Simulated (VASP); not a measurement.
# AcS2 (Fm-3m) in VASP: further runs

Runs on AcS2. Level: PBEsol. Tasks: single point.

All numbers are computed with VASP 6.6.1; they aren't measurements. Logs are shortened: lines on timing, memory, paths and dates and some standing lists are left out, and cuts for length are marked.

## (1) The cell of the first run

It takes space group Fm-3m (No. 225, cubic). The conventional cell has a = 6.939 Å, b = 6.939 Å, c = 6.939 Å, α = 90.00°, β = 90.00°, γ = 90.00°. Within 4.0 Å of Ac (site symmetry m-3m) lie 8 S at 3.00 Å. Within 4.0 Å of S (site symmetry -43m) lie 4 Ac at 3.00 Å and 6 S at 3.47 Å.

## (2) Single point, PBEsol (27.84 Å³/atom)

INCAR reads:

```
PREC = Accurate ; ENCUT = 500
EDIFF = 1E-6 ; ISMEAR = 0
SIGMA = 0.05 ; LREAL = False
LASPH = True ; NELM = 200
ALGO = Normal ; ISIF = 2
LWAVE = False ; LCHARG = False
GGA = PS ; NBANDS = 18
GGA_COMPAT = False ; LMAXMIX = 6
```

KPOINTS reads:

```
Automatic mesh
0
Gamma
  8 8 8
```

POSCAR reads:

```
AcS2
1.0
    0.0000000000      3.4693345229      3.4693345229
    3.4693345229      0.0000000000      3.4693345229
    3.4693345229      3.4693345229      0.0000000000
Ac S
1 2
Direct
    0.0000000000      0.0000000000      0.0000000000
    0.2500000000      0.2500000000      0.2500000000
    0.7500000000      0.7500000000      0.7500000000
```

Potentials or basis: VASP PAW PBE potentials, release 64 (Ac, S).

The run is started by

```console
$ cat potpaw_PBE.64/Ac/POTCAR potpaw_PBE.64/S/POTCAR > POTCAR
$ mpirun -np 1 vasp_std > vasp.out
```

OUTCAR:

```text
PREC = Accurate
   ENCUT = 500
   EDIFF = 1E-6
   ISMEAR = 0
   LREAL = False
   LASPH = True
   NELM = 200
   ISIF = 2
   GGA = PS

 ion  position               nearest neighbor table
   1  0.000  0.000  0.000-   3 3.00   3 3.00   3 3.00   2 3.00   3 3.00   2 3.00   2 3.00   2 3.00

   2  0.250  0.250  0.250-   1 3.00   1 3.00   1 3.00   1 3.00
   3  0.750  0.750  0.750-   1 3.00   1 3.00   1 3.00   1 3.00

  LATTYP: Found a face centered cubic cell.
 ALAT       =     6.9386690458

  Lattice vectors:

 A1 = (   0.0000000000,   3.4693345229,   3.4693345229)
 A2 = (   3.4693345229,   0.0000000000,   3.4693345229)
 A3 = (   3.4693345229,   3.4693345229,   0.0000000000)

Analysis of symmetry for initial positions (statically):
=====================================================================
 Subroutine PRICEL returns:
 Original cell was already a primitive cell.

 Routine SETGRP: Setting up the symmetry group for a
 face centered cubic supercell.

 Subroutine GETGRP returns: Found 48 space group operations
 (whereof 48 operations were pure point group operations)
 out of a pool of 48 trial point group operations.

The static configuration has the point symmetry O_h .

Analysis of symmetry for dynamics (positions and initial velocities):
=====================================================================
 Subroutine PRICEL returns:
 Original cell was already a primitive cell.

 Routine SETGRP: Setting up the symmetry group for a
 face centered cubic supercell.

 Subroutine GETGRP returns: Found 48 space group operations
 (whereof 48 operations were pure point group operations)
 out of a pool of 48 trial point group operations.

The dynamic configuration has the point symmetry O_h .

 Subroutine INISYM returns: Found 48 space group operations
 (whereof 48 operations are pure point group operations),
 and found     1 'primitive' translations

----------------------------------------------------------------------------------------

                                     Primitive cell

  volume of cell :      83.5158

  direct lattice vectors                    reciprocal lattice vectors
     0.000000000  3.469334523  3.469334523    -0.144119858  0.144119858  0.144119858
     3.469334523  0.000000000  3.469334523     0.144119858 -0.144119858  0.144119858
     3.469334523  3.469334523  0.000000000     0.144119858  0.144119858 -0.144119858

  length of vectors
     4.906379935  4.906379935  4.906379935     0.249622917  0.249622917  0.249622917

  position of ions in fractional coordinates (direct lattice)
     0.000000000  0.000000000  0.000000000
     0.250000000  0.250000000  0.250000000
     0.750000000  0.750000000  0.750000000

  ion indices of the primitive-cell ions
   primitive index   ion index
                 1           1
                 2           2
                 3           3

----------------------------------------------------------------------------------------

 KPOINTS: Automatic mesh

Automatic generation of k-mesh.
 Grid dimensions read from file:
 generate k-points for:    8    8    8

 Generating k-lattice:

  Cartesian coordinates                     Fractional coordinates (reciprocal lattice)
    -0.018014982  0.018014982  0.018014982     0.125000000  0.000000000  0.000000000
     0.018014982 -0.018014982  0.018014982     0.000000000  0.125000000  0.000000000
     0.018014982  0.018014982 -0.018014982     0.000000000  0.000000000  0.125000000

  Length of vectors
     0.031202865  0.031202865  0.031202865

  Shift w.r.t. Gamma in fractional coordinates (k-lattice)
     0.000000000  0.000000000  0.000000000

 Subroutine IBZKPT returns following result:
 ===========================================

 Found     29 irreducible k-points:

 Following reciprocal coordinates:
            Coordinates               Weight
  0.000000  0.000000  0.000000      1.000000
  0.125000  0.000000  0.000000      8.000000
  0.250000  0.000000  0.000000      8.000000
  0.375000  0.000000  0.000000      8.000000
  0.500000  0.000000  0.000000      4.000000
  0.125000  0.125000  0.000000      6.000000
[... 16 lines left out ...]
  0.500000  0.250000  0.125000     48.000000
 -0.375000  0.250000  0.125000     24.000000
 [... further k-points ...]
   k-points           NKPTS =     29   k-points in BZ     NKDIM =     29   number of bands    NBANDS=     18
   number of dos      NEDOS =    301   number of ions     NIONS =      3
   total plane-waves  NPLWV =  46656
   dimension x,y,z NGX =    36 NGY =   36 NGZ =   36
   dimension x,y,z NGXF=    72 NGYF=   72 NGZF=   72
   ions per type =               1   2
   NGX,Y,Z   is equivalent  to a cutoff of  12.20, 12.20, 12.20 a.u.
   NGXF,Y,Z  is equivalent  to a cutoff of  24.40, 24.40, 24.40 a.u.
 SYSTEM =  unknown system
   PREC   = accura    normal or accurate (medium, high low for compatibility)
   ISTART =      0    job   : 0-new  1-cont  2-samecut
   ICHARG =      2    charge: 1-file 2-atom 10-const
   ISPIN  =      1    spin polarized calculation?
   LNONCOLLINEAR =      F non collinear calculations
   LSORBIT =      F    spin-orbit coupling
   LASPH  =      T    aspherical Exc in radial PAW
   ENCUT  =  500.0 eV  36.75 Ry    6.06 a.u.   8.95  8.95  8.95*2*pi/ulx,y,z
   NELM   =    200;   NELMIN=  2; NELMDL= -5     # of ELM steps
   EDIFF  = 0.1E-05   stopping-criterion for ELM
   LREAL  =      F    real-space projection
   EDIFFG = 0.1E-04   stopping-criterion for IOM
   NSW    =      0    number of steps for IOM
   IBRION =     -1    ionic relax: 0-MD 1-quasi-New 2-CG
   NFREE  =      0    steps in history (QN), initial steepest desc. (CG)
   ISIF   =      2    stress and relaxation
   ISYM   =      2    0-nonsym 1-usesym 2-fastsym
   POTIM  = 0.5000    time-step for ionic-motion
   TEBEG  =    0.0;   TEEND  =   0.0 temperature during run
   PSTRESS=    0.0 pullay stress
   NELECT =      23.0000    total number of electrons
   NUPDOWN=      -1.0000    fix difference up-down
   EMIN   =  10.00;   EMAX   =-10.00  energy-range for DOS
[... 5 lines left out ...]
     AMIX     =   0.40;   BMIX     =  1.00
     AMIX_MAG =   1.60;   BMIX_MAG =  1.00
  volume/ion in A,a.u.               =      27.84       187.86
  Fermi-wavevector in a.u.,A,eV,Ry     =   1.065110  2.012767 15.435266  1.134460
  Thomas-Fermi vector in A             =   2.200651
   LORBIT       =      0    0 simple, 1 ext, 2 COOP (PROOUT), +10 PAW based schemes
   GGA     = PS    functional components
   LHFCALC =     F    Hartree Fock is set to
   AEXX    =    0.0000 exact exchange contribution
   IVDW    =     0    specifies the selected vdW correction
   LEPSILON=     F    determine dielectric tensor
   LRPA    =     F    only Hartree local field effects (RPA)
 non-spin polarized calculation
 Gauss-broadening in eV      SIGMA  =   0.05
  energy-cutoff  :      500.00
  volume of cell :       83.52
 maximum number of plane-waves:      2148
   NGX = 17   NGY = 17   NGZ = 17

 number of electron      22.9999997 magnetization

 Free energy of the ion-electron system (eV)
  ---------------------------------------------------
  ext. energy  EPLUGINS =         0.00000000
  ---------------------------------------------------
  free energy    TOTEN  =       -17.88015521 eV

  energy without entropy =      -17.87007401  energy(sigma->0) =      -17.87511461

 E-fermi :   3.7480     XC(G=0):  -9.4777

 val. band max:        3.7371534779   @ k =  -0.3750   0.3750   0.1250
 cond. band min:       3.7620804764   @ k =  -0.3750   0.2500   0.0000
 fundamental gap:      0.0249269985
 Fermi energy:         3.7479614624

 k-point     1 :       0.0000    0.0000    0.0000
  band No.  band energies     occupation
      1     -29.5312      2.00000
      2      -9.3548      2.00000
      3      -9.3548      2.00000
      4      -9.3548      2.00000
      5      -7.9989      2.00000
      6      -6.4938      2.00000
[... 10 lines left out ...]
     17      11.1714      0.00000
     18      11.2555      0.00000

 k-point     2 :       0.1250    0.0000    0.0000
  band No.  band energies     occupation
      1     -29.5299      2.00000
      2      -9.5795      2.00000
      3      -9.3646      2.00000
      4      -9.3646      2.00000
      5      -7.7040      2.00000
      6      -6.5639      2.00000
[... 10 lines left out ...]
     17      10.9346      0.00000
     18      10.9350      0.00000

 k-point     3 :       0.2500    0.0000    0.0000
  band No.  band energies     occupation
      1     -29.5265      2.00000
      2      -9.9355      2.00000
      3      -9.3881      2.00000
      4      -9.3881      2.00000
      5      -7.3146      2.00000
      6      -6.5584      2.00000
[... 10 lines left out ...]
     17      10.4357      0.00000
     18      10.4357      0.00000

 k-point     4 :       0.3750    0.0000    0.0000
  band No.  band energies     occupation
      1     -29.5232      2.00000
      2     -10.1863      2.00000
      3      -9.4112      2.00000
      4      -9.4112      2.00000
      5      -7.3219      2.00000
      6      -6.2056      2.00000
[... 10 lines left out ...]
     17      10.3425      0.00000
     18      10.6723      0.00000

 k-point     5 :       0.5000    0.0000    0.0000
  band No.  band energies     occupation
      1     -29.5218      2.00000
      2     -10.2738      2.00000
      3      -9.4207      2.00000
      4      -9.4207      2.00000
      5      -7.3747      2.00000
      6      -6.0083      2.00000
[... 10 lines left out ...]
     17      10.5118      0.00000
     18      10.5118      0.00000

 k-point     6 :       0.1250    0.1250    0.0000
  band No.  band energies     occupation
      1     -29.5294      2.00000
      2      -9.6249      2.00000
      3      -9.3788      2.00000
      4      -9.3788      2.00000
      5      -7.6011      2.00000
      6      -6.5994      2.00000
[... 10 lines left out ...]
     17      10.6342      0.00000
     18      10.7171      0.00000

 k-point     7 :       0.2500    0.1250    0.0000
  band No.  band energies     occupation
      1     -29.5267      2.00000
      2      -9.8907      2.00000
      3      -9.4198      2.00000
      4      -9.4052      2.00000
      5      -7.1956      2.00000
      6      -6.6809      2.00000
[... 10 lines left out ...]
     17      10.3268      0.00000
     18      11.0275      0.00000

 k-point     8 :       0.3750    0.1250    0.0000
  band No.  band energies     occupation
      1     -29.5234      2.00000
      2     -10.1226      2.00000
      3      -9.4956      2.00000
      4      -9.4283      2.00000
      5      -7.1021      2.00000
      6      -6.4036      2.00000
[... 10 lines left out ...]
     17      10.6486      0.00000
     18      10.8986      0.00000
[... 229 lines left out ...]
     17       9.8820      0.00000
     18      10.3163      0.00000

 k-point    20 :      -0.3750    0.3750    0.0000
  band No.  band energies     occupation
      1     -29.5189      2.00000
      2     -10.2115      2.00000
      3      -9.8271      2.00000
      4      -9.4846      2.00000
      5      -6.7684      2.00000
      6      -6.1489      2.00000
[... 10 lines left out ...]
     17       9.9256      0.00000
     18      10.3536      0.00000

 k-point    21 :       0.5000    0.5000    0.0000
  band No.  band energies     occupation
      1     -29.5186      2.00000
      2     -10.4023      2.00000
      3      -9.5145      2.00000
      4      -9.5145      2.00000
      5      -7.1181      2.00000
      6      -5.8844      2.00000
[... 10 lines left out ...]
     17      10.3935      0.00000
     18      10.3948      0.00000

 k-point    22 :       0.3750    0.2500    0.1250
  band No.  band energies     occupation
      1     -29.5240      2.00000
      2     -10.0506      2.00000
      3      -9.5412      2.00000
      4      -9.4195      2.00000
      5      -6.8106      2.00000
      6      -6.7500      2.00000
[... 10 lines left out ...]
     17      10.7379      0.00000
     18      11.0912      0.00000

 k-point    23 :       0.5000    0.2500    0.1250
  band No.  band energies     occupation
      1     -29.5213      2.00000
      2     -10.1449      2.00000
      3      -9.6981      2.00000
      4      -9.4454      2.00000
      5      -6.8330      2.00000
      6      -6.3920      2.00000
[... 10 lines left out ...]
     17      10.4171      0.00000
     18      10.6407      0.00000

 k-point    24 :      -0.3750    0.2500    0.1250
  band No.  band energies     occupation
      1     -29.5202      2.00000
      2     -10.1676      2.00000
      3      -9.7733      2.00000
      4      -9.4575      2.00000
      5      -6.8595      2.00000
      6      -6.2186      2.00000
[... 10 lines left out ...]
     17      10.3594      0.00000
     18      10.4161      0.00000

 [... further k-points ...]

------------------------ aborting loop because EDIFF is reached ----------------------------------------

  FORCE on cell =-STRESS in cart. coord.  units (eV):
  Direction    XX          YY          ZZ          XY          YZ          ZX
  --------------------------------------------------------------------------------------
  -------------------------------------------------------------------------------------
  Total        0.0142895      0.0142895      0.0142895      0.0000000      0.0000000     -0.0000000
  in kB        0.2741324      0.2741324      0.2741324      0.0000000      0.0000000     -0.0000000
  external PRESSURE =       0.2741324 kB  Pullay stress =       0.0000000 kB

 VOLUME and BASIS-vectors are now :
 -----------------------------------------------------------------------------
  energy-cutoff  :      500.00
  volume of cell :       83.52
      direct lattice vectors                 reciprocal lattice vectors
     0.000000000  3.469334523  3.469334523    -0.144119858  0.144119858  0.144119858
     3.469334523  0.000000000  3.469334523     0.144119858 -0.144119858  0.144119858
     3.469334523  3.469334523  0.000000000     0.144119858  0.144119858 -0.144119858

 POSITION                                       TOTAL-FORCE (eV/Angst)
 -----------------------------------------------------------------------------------
      0.00000      0.00000      0.00000         0.000000     -0.000000      0.000000
      1.73467      1.73467      1.73467        -0.000000     -0.000000     -0.000000
      5.20400      5.20400      5.20400         0.000000      0.000000      0.000000
 -----------------------------------------------------------------------------------
    total drift:                                0.000000      0.000000      0.000000

  FREE ENERGIE OF THE ION-ELECTRON SYSTEM (eV)
  ---------------------------------------------------
  free  energy   TOTEN  =       -17.8801552145 eV

  energy  without entropy=      -17.8700740085  energy(sigma->0) =      -17.87511461
```

Run time: 68 s. Hardware: 1 thread of Intel Xeon 8259CL, shared host; peak memory 0.23 GiB.

Results:

```yaml
Free_energy: -17.8802 eV
Pressure: 0.0 GPa
Band_gap_on_the_k_mesh: zero (an odd number of electrons rules out a gap without spin polarisation)
```

Levels at points of the mesh, in eV from the Fermi level:
| k point | band 8 | band 9 | band 10 | band 11 | band 12 | band 13 | band 14 | band 15 |
| --- | --- | --- | --- | --- | --- | --- | --- | --- |
| (0.00, 0.00, 0.00) | -2.93 | -2.93 | 0.04 | 0.04 | 0.04 | 3.57 | 3.57 | 4.83 |
| (0.50, 0.00, 0.00) | -2.22 | -1.55 | -1.18 | -0.70 | -0.70 | 4.46 | 4.46 | 5.14 |
| (0.50, 0.50, 0.00) | -1.56 | -1.56 | -0.35 | -0.35 | 0.30 | 3.35 | 5.50 | 5.63 |

Caveat: the PAW data sets were made with another functional, which shifts forces and pressure a little; spin-orbit coupling is left out, which moves the levels of the heavy elements; an odd number of electrons without spin polarisation forces a metal; a magnetic or distorted state may lie lower.

[end of part 1 of 2]

The gap in the log of VASP goes by the Fermi energy; the results here count the filled bands.